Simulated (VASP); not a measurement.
# Sn in VASP: further runs, part 2 of 2

VASP 6.6.1. The steps go on from the part before.

### 3 Electric field gradients, PBE (zz strain of +2 %)

The input, INCAR:

```
SYSTEM = Sn
PREC = Accurate
ENCUT = 400
EDIFF = 1E-8
ISMEAR = -1
SIGMA = 0.05
LREAL = .False.
LASPH = .True.
NELM = 120
ALGO = Normal
ISIF = 2
LWAVE = .False.
LCHARG = .False.
GGA = PE
LEFG = .True.
NBANDS = 21
GGA_COMPAT = .False.
```

The input, KPOINTS:

```
Automatic mesh
0
Gamma
  15 15 15
  0 0 0
```

The input, POSCAR:

```
Sn
1.0
   -2.9158500000      2.9158500000      1.6224630000
    2.9158500000     -2.9158500000      1.6224630000
    2.9158500000      2.9158500000     -1.6224630000
Sn
2
Direct
    0.0000000000      0.0000000000      0.0000000000
    0.7500000000      0.2500000000      0.5000000000
```

Potentials or basis: VASP PAW PBE potentials, release 64 (Sn_d).

The run is started by

```console
$ cat potpaw_PBE.64/Sn_d/POTCAR > POTCAR
$ mpirun -np 1 vasp_std > vasp.out
```

OUTCAR:

```text
SYSTEM = Sn
   PREC = Accurate
   ENCUT = 400
   EDIFF = 1E-8
   ISMEAR = -1
   LREAL = .False.
   LASPH = .True.
   NELM = 120
   ISIF = 2
   GGA = PE

 ion  position               nearest neighbor table
   1  0.000  0.000  0.000-   2 3.03   2 3.03   2 3.03   2 3.03
   2  0.750  0.250  0.500-   1 3.03   1 3.03   1 3.03   1 3.03

  LATTYP: Found a body centered tetragonal cell.
 ALAT       =     5.8317000000
 C/A-ratio  =     0.5564288286

  Lattice vectors:

 A1 = (  -2.9158500000,   2.9158500000,   1.6224630000)
 A2 = (   2.9158500000,  -2.9158500000,   1.6224630000)
 A3 = (   2.9158500000,   2.9158500000,  -1.6224630000)

Analysis of symmetry for initial positions (statically):
=====================================================================
 Subroutine PRICEL returns:
 Original cell was already a primitive cell.

 Routine SETGRP: Setting up the symmetry group for a
 body centered tetragonal supercell.

 Subroutine GETGRP returns: Found 16 space group operations
 (whereof  8 operations were pure point group operations)
 out of a pool of 16 trial point group operations.

The static configuration has the point symmetry D_2d.
 The point group associated with its full space group is D_4h.

Analysis of symmetry for dynamics (positions and initial velocities):
=====================================================================
 Subroutine PRICEL returns:
 Original cell was already a primitive cell.

 Routine SETGRP: Setting up the symmetry group for a
 body centered tetragonal supercell.

 Subroutine GETGRP returns: Found 16 space group operations
 (whereof  8 operations were pure point group operations)
 out of a pool of 16 trial point group operations.

The dynamic configuration has the point symmetry D_2d.
 The point group associated with its full space group is D_4h.

 Subroutine INISYM returns: Found 16 space group operations
 (whereof  8 operations are pure point group operations),
 and found     1 'primitive' translations

----------------------------------------------------------------------------------------

                                     Primitive cell

  volume of cell :      55.1779

  direct lattice vectors                    reciprocal lattice vectors
    -2.915850000  2.915850000  1.622463000     0.000000000  0.171476585  0.308173438
     2.915850000 -2.915850000  1.622463000     0.171476585  0.000000000  0.308173438
     2.915850000  2.915850000 -1.622463000     0.171476585  0.171476585  0.000000000

  length of vectors
     4.431337116  4.431337116  4.431337116     0.352668523  0.352668523  0.242504512

  position of ions in fractional coordinates (direct lattice)
     0.000000000  0.000000000  0.000000000
     0.750000000  0.250000000  0.500000000

  ion indices of the primitive-cell ions
   primitive index   ion index
                 1           1
                 2           2

----------------------------------------------------------------------------------------

 KPOINTS: Automatic mesh
[... 68 lines left out ...]
   EDIFF  = 0.1E-07   stopping-criterion for ELM
   LREAL  =      F    real-space projection
   EDIFFG = 0.1E-06   stopping-criterion for IOM
   NSW    =      0    number of steps for IOM
   IBRION =     -1    ionic relax: 0-MD 1-quasi-New 2-CG
   NFREE  =      0    steps in history (QN), initial steepest desc. (CG)
   ISIF   =      2    stress and relaxation
   ISYM   =      2    0-nonsym 1-usesym 2-fastsym
   POTIM  = 0.5000    time-step for ionic-motion
   TEBEG  =    0.0;   TEEND  =   0.0 temperature during run
   PSTRESS=    0.0 pullay stress
   NELECT =      28.0000    total number of electrons
   NUPDOWN=      -1.0000    fix difference up-down
   EMIN   =  10.00;   EMAX   =-10.00  energy-range for DOS
   EFERMI =   0.00;   METHOD = LEGACY
   ISMEAR =    -1;   SIGMA  =   0.05  broadening in eV -4-tet -1-fermi 0-gaus
   EFERMI_NEDOS =   21; number of points for ismear=-14 and -15
   IALGO  =     38    algorithm
   IMIX   =      4    mixing-type and parameters
     AMIX     =   0.40;   BMIX     =  1.00
     AMIX_MAG =   1.60;   BMIX_MAG =  1.00
  volume/ion in A,a.u.               =      27.59       186.18
  Fermi-wavevector in a.u.,A,eV,Ry     =   1.305787  2.467580 23.199030  1.705081
  Thomas-Fermi vector in A             =   2.436633
   LORBIT       =      0    0 simple, 1 ext, 2 COOP (PROOUT), +10 PAW based schemes
   GGA     = PE    functional components
   LHFCALC =     F    Hartree Fock is set to
   AEXX    =    0.0000 exact exchange contribution
   IVDW    =     0    specifies the selected vdW correction
   LEPSILON=     F    determine dielectric tensor
   LRPA    =     F    only Hartree local field effects (RPA)
 non-spin polarized calculation
  energy-cutoff  :      400.00
  volume of cell :       55.18
 maximum number of plane-waves:      1022
 NGX is ok and might be reduce to    30

 number of electron      27.9999990 magnetization

 Free energy of the ion-electron system (eV)
  ---------------------------------------------------
  ext. energy  EPLUGINS =         0.00000000
  ---------------------------------------------------
  free energy    TOTEN  =        -7.59965639 eV

  energy without entropy =       -7.59166847  energy(sigma->0) =       -7.59566243

 E-fermi :   7.7630     XC(G=0): -10.2277

 val. band max:        7.7437113272   @ k =   0.4000   0.4000   0.0000
 cond. band min:       7.7840118651   @ k =   0.2667   0.0667   0.0667
 fundamental gap:      0.0403005380
 Fermi energy:         7.7630036637

 k-point     1 :       0.0000    0.0000    0.0000
  band No.  band energies     occupation
      1     -13.8698      2.00000
      2     -13.7694      2.00000
      3     -13.7449      2.00000
      4     -13.7156      2.00000
      5     -13.5963      2.00000
      6     -13.5963      2.00000
[... 565 lines left out ...]
     20      14.9677      0.00000
     21      15.8984      0.00000

 [... further k-points ...]
[... 5 lines left out ...]
  --------------------------------------------------------------------------------------
  -------------------------------------------------------------------------------------
  Total        0.7286689      0.7286689      0.0893377      0.0000000      0.0000000      0.0000000
  in kB       21.1580515     21.1580515      2.5940607      0.0000000      0.0000000      0.0000000
  external PRESSURE =      14.9700545 kB  Pullay stress =       0.0000000 kB

 VOLUME and BASIS-vectors are now :
 -----------------------------------------------------------------------------
  energy-cutoff  :      400.00
  volume of cell :       55.18
      direct lattice vectors                 reciprocal lattice vectors
    -2.915850000  2.915850000  1.622463000     0.000000000  0.171476585  0.308173438
     2.915850000 -2.915850000  1.622463000     0.171476585  0.000000000  0.308173438
     2.915850000  2.915850000 -1.622463000     0.171476585  0.171476585  0.000000000

 POSITION                                       TOTAL-FORCE (eV/Angst)
 -----------------------------------------------------------------------------------
      0.00000      0.00000      0.00000        -0.000000      0.000000     -0.000000
     -0.00000      2.91585      0.81123         0.000000     -0.000000      0.000000
 -----------------------------------------------------------------------------------
    total drift:                                0.000000     -0.000000      0.000000

  FREE ENERGIE OF THE ION-ELECTRON SYSTEM (eV)
  ---------------------------------------------------
  free  energy   TOTEN  =        -7.5996563886 eV

  energy  without entropy=       -7.5916684701  energy(sigma->0) =       -7.59566243

 Electric field gradients (V/A^2)
---------------------------------------------------------------------
 ion       V_xx      V_yy      V_zz      V_xy      V_xz      V_yz
---------------------------------------------------------------------
   1     -25.914   -25.914    51.828    -0.003    -0.002    -0.002
   2     -25.914   -25.914    51.828    -0.003    -0.002    -0.002
---------------------------------------------------------------------

 Electric field gradients after diagonalization (V/A^2)
 (convention: |V_zz| > |V_xx| > |V_yy|)
----------------------------------------------------------------------
 ion       V_xx      V_yy      V_zz     asymmetry (V_yy - V_xx)/ V_zz
----------------------------------------------------------------------
   1     -25.917   -25.911    51.828       0.000
   2     -25.917   -25.911    51.828       0.000
----------------------------------------------------------------------

           NMR quadrupolar parameters

 Cq : quadrupolar parameter    Cq=e*Q*V_zz/h
 eta: asymmetry parameters     (V_yy - V_xx)/ V_zz
 Q  : nuclear electric quadrupole moment in mb (millibarn)
----------------------------------------------------------------------
 ion       Cq(MHz)       eta       Q (mb)
----------------------------------------------------------------------
   1       0.125       0.000       1.000
   2       0.125       0.000       1.000
----------------------------------------------------------------------
```

OSZICAR:

```text
N       E                     dE             d eps       ncg     rms          rms(c)
DAV:   1     0.207628628295E+03    0.20763E+03   -0.12505E+04 12301   0.177E+03
DAV:   2     0.135640389783E+02   -0.19406E+03   -0.19012E+03 12251   0.412E+02
DAV:   3    -0.698389007664E+01   -0.20548E+02   -0.20415E+02 14090   0.127E+02
DAV:   4    -0.759548260199E+01   -0.61159E+00   -0.61133E+00 13741   0.247E+01
DAV:   5    -0.761977493421E+01   -0.24292E-01   -0.24292E-01 17105   0.450E+00    0.233E+00
DAV:   6    -0.760369401475E+01    0.16081E-01   -0.30512E-02 16394   0.246E+00    0.131E+00
DAV:   7    -0.759968165904E+01    0.40124E-02   -0.18991E-02 16390   0.193E+00    0.162E-01
DAV:   8    -0.759964922088E+01    0.32438E-04   -0.22118E-03 14444   0.606E-01    0.344E-02
DAV:   9    -0.759965735203E+01   -0.81312E-05   -0.68530E-05 16258   0.783E-02    0.111E-02
DAV:  10    -0.759965668804E+01    0.66399E-06   -0.70460E-06 14936   0.322E-02    0.205E-03
DAV:  11    -0.759965664032E+01    0.47722E-07   -0.40046E-07 14840   0.737E-03    0.977E-04
DAV:  12    -0.759965637258E+01    0.26775E-06   -0.38544E-08 12663   0.211E-03    0.223E-04
DAV:  13    -0.759965639025E+01   -0.17678E-07   -0.27126E-09  7828   0.534E-04    0.642E-05
DAV:  14    -0.759965637866E+01    0.11591E-07   -0.99039E-10  7198   0.369E-04    0.243E-05
DAV:  15    -0.759965638859E+01   -0.99280E-08   -0.44555E-10  6953   0.266E-04
   1 F= -.75996564E+01 E0= -.75956624E+01  d E =-.798792E-02
```

Run time: 5.4 min. Hardware: 1 thread of Oxide Virtual Turin-like, shared host; peak memory 0.27 GiB.

What came out:

* Free energy: -7.5997 eV
* Pressure: 1.5 GPa
* Band gap on the k mesh: zero (bands 14 and 15 overlap by 4.32 eV)
* Largest electric field gradient by atom: Sn +51.8 V/Å²

Stress tensor (GPa, compression positive):
```
2.12 0.00 0.00
0.00 2.12 0.00
0.00 0.00 0.26
```

Electric field gradients, principal values (V/Å²):
```
atom    least   middle  greatest (by size)
1 Sn  -25.911  -25.917              51.828
2 Sn  -25.911  -25.917              51.828
```

Caveat: the cell differs from its parent crystal (zz strain of +2 %); without QUAD_EFG the Cq values of the log hold for a quadrupole moment of 1 mb, not for the nuclei; spin-orbit coupling is left out, which moves the levels of the heavy elements.

### 4 Electric field gradients, PBE (zz strain of +3 %)

The input, INCAR:

```
PREC     = Accurate       # precision mode
ENCUT    = 400            # plane-wave cutoff, eV
EDIFF    = 1E-8           # SCF threshold, eV
ISMEAR   = -1             # smearing method
SIGMA    = 0.05           # smearing width, eV
LREAL    = False          # projectors in reciprocal space
LASPH    = True           # aspherical terms in the spheres
NELM     = 120            # most SCF steps
ALGO     = Normal         # electronic algorithm
ISIF     = 2              # what is computed and relaxed
LWAVE    = False          # write WAVECAR
LCHARG   = False          # write CHGCAR
GGA      = PE             # functional
LEFG     = True         
NBANDS   = 21             # bands
GGA_COMPAT= False
```

The input, KPOINTS:

```
regular mesh
0
Gamma
  15 15 15
```

The input, POSCAR:

```
Sn
1.0
   -2.9158500000      2.9158500000      1.6383695000
    2.9158500000     -2.9158500000      1.6383695000
    2.9158500000      2.9158500000     -1.6383695000
Sn
2
Direct
    0.0000000000      0.0000000000      0.0000000000
    0.7500000000      0.2500000000      0.5000000000
```

Potentials or basis: VASP PAW PBE potentials, release 64 (Sn_d).

The run is started by

```console
$ cat potpaw_PBE.64/Sn_d/POTCAR > POTCAR
$ mpirun -np 1 vasp_std > vasp.out
```

OUTCAR:

```text
PREC = Accurate
   ENCUT = 400
   EDIFF = 1E-8
   ISMEAR = -1
   LREAL = False
   LASPH = True
   NELM = 120
   ISIF = 2
   GGA = PE

 ion  position               nearest neighbor table
   1  0.000  0.000  0.000-   2 3.03   2 3.03   2 3.03   2 3.03
   2  0.750  0.250  0.500-   1 3.03   1 3.03   1 3.03   1 3.03

  LATTYP: Found a body centered tetragonal cell.
 ALAT       =     5.8317000000
 C/A-ratio  =     0.5618840132

  Lattice vectors:

 A1 = (  -2.9158500000,   2.9158500000,   1.6383695000)
 A2 = (   2.9158500000,  -2.9158500000,   1.6383695000)
[... 790 lines left out ...]
  ---------------------------------------------------
  free  energy   TOTEN  =        -7.5996126335 eV

  energy  without entropy=       -7.5911518569  energy(sigma->0) =       -7.59538225

 Electric field gradients (V/A^2)
---------------------------------------------------------------------
 ion       V_xx      V_yy      V_zz      V_xy      V_xz      V_yz
---------------------------------------------------------------------
   1     -27.667   -27.667    55.334    -0.003    -0.002    -0.002
   2     -27.667   -27.667    55.334    -0.003    -0.002    -0.002
---------------------------------------------------------------------

 Electric field gradients after diagonalization (V/A^2)
 (convention: |V_zz| > |V_xx| > |V_yy|)
----------------------------------------------------------------------
 ion       V_xx      V_yy      V_zz     asymmetry (V_yy - V_xx)/ V_zz
----------------------------------------------------------------------
   1     -27.670   -27.664    55.334       0.000
   2     -27.670   -27.664    55.334       0.000
----------------------------------------------------------------------

           NMR quadrupolar parameters

 Cq : quadrupolar parameter    Cq=e*Q*V_zz/h
 eta: asymmetry parameters     (V_yy - V_xx)/ V_zz
 Q  : nuclear electric quadrupole moment in mb (millibarn)
----------------------------------------------------------------------
 ion       Cq(MHz)       eta       Q (mb)
----------------------------------------------------------------------
   1       0.134       0.000       1.000
   2       0.134       0.000       1.000
----------------------------------------------------------------------
```

OSZICAR:

```text
N       E                     dE             d eps       ncg     rms          rms(c)
DAV:   1     0.205702497491E+03    0.20570E+03   -0.12553E+04 12374   0.177E+03
DAV:   2     0.134142295678E+02   -0.19229E+03   -0.18837E+03 12216   0.407E+02
DAV:   3    -0.698780223811E+01   -0.20402E+02   -0.20265E+02 14185   0.126E+02
DAV:   4    -0.759505276302E+01   -0.60725E+00   -0.60701E+00 13624   0.247E+01
DAV:   5    -0.761943887997E+01   -0.24386E-01   -0.24386E-01 17115   0.450E+00    0.230E+00
DAV:   6    -0.760354811647E+01    0.15891E-01   -0.30624E-02 16349   0.245E+00    0.129E+00
DAV:   7    -0.759961927813E+01    0.39288E-02   -0.19233E-02 16435   0.192E+00    0.161E-01
DAV:   8    -0.759960515908E+01    0.14119E-04   -0.22914E-03 14081   0.613E-01    0.336E-02
DAV:   9    -0.759961352794E+01   -0.83689E-05   -0.71597E-05 16390   0.808E-02    0.114E-02
DAV:  10    -0.759961296995E+01    0.55799E-06   -0.73926E-06 14543   0.321E-02    0.223E-03
DAV:  11    -0.759961291394E+01    0.56010E-07   -0.45317E-07 14383   0.790E-03    0.105E-03
DAV:  12    -0.759961262040E+01    0.29354E-06   -0.43848E-08 13032   0.226E-03    0.242E-04
DAV:  13    -0.759961264168E+01   -0.21281E-07   -0.25990E-09  7903   0.492E-04    0.709E-05
DAV:  14    -0.759961263352E+01    0.81527E-08   -0.86960E-10  7103   0.315E-04
   1 F= -.75996126E+01 E0= -.75953822E+01  d E =-.846078E-02
```

stdout:

```text
POSCAR found type information on POSCAR Sn
 POSCAR found :  1 types and       2 ions
 scaLAPACK will be used
 LDA part: xc-table for (Slater+PW92), standard interpolation
 POSCAR, INCAR and KPOINTS ok, starting setup
 FFT: planning ... GRIDC
 FFT: planning ... GRID_SOFT
 FFT: planning ... GRID
 WAVECAR not read
 entering main loop
ion   1

ion   2
```

Run time: 4.7 min. Hardware: 1 thread of Oxide Virtual Turin-like, shared host; peak memory 0.27 GiB.

Results:

| Item | Value |
| --- | --- |
| Free energy | -7.5996 eV |
| Pressure | 1.0 GPa |
| Band gap on the k mesh | zero (bands 14 and 15 overlap by 4.34 eV) |
| Largest electric field gradient by atom | Sn +55.3 V/Å² |

Levels at points of the mesh, in eV from the Fermi level:
| k point | band 11 | band 12 | band 13 | band 14 | band 15 | band 16 | band 17 | band 18 |
| --- | --- | --- | --- | --- | --- | --- | --- | --- |
| (0.00, 0.00, 0.00) | -10.93 | -3.40 | -1.78 | -1.78 | 3.13 | 6.24 | 6.33 | 6.34 |

Electric field gradients, principal values (V/Å²):
```tsv
atom	least	middle	greatest (by size)
1 Sn	-27.664	-27.670	55.334
2 Sn	-27.664	-27.670	55.334
```

Caveat: the cell differs from its parent crystal (zz strain of +3 %); without QUAD_EFG the Cq values of the log hold for a quadrupole moment of 1 mb, not for the nuclei; spin-orbit coupling is left out, which moves the levels of the heavy elements.

### 5 The runs side by side

| cell | cutoff (eV) | gap on the mesh (eV) | pressure (GPa) |
| --- | --- | --- | --- |
| a = 4.381, b = 4.381, c = 4.417 Å, angles 97.0, 97.0, 137.4°, 2 atoms | 520 | none | 2.6 |
| a = 4.431 Å, angles 97.7, 97.7, 137.0°, 2 atoms | 400 | none | 1.5 |
| a = 4.437 Å, angles 97.8, 97.8, 136.7°, 2 atoms | 400 | none | 1.0 |

Alike in all rows: task electric field gradients; level PBE; potentials or basis VASP PAW PBE potentials, release 64 (Sn_d); no spin polarisation; k mesh 15 × 15 × 15; smearing fermi-dirac 0.05 eV.

Caveats: spin-orbit coupling is left out, which moves the levels of the heavy elements.

Total energies depend on the potentials used, so only differences within one code and one set of settings carry meaning.

The gap in the log of VASP goes by the Fermi energy; the results here count the filled bands.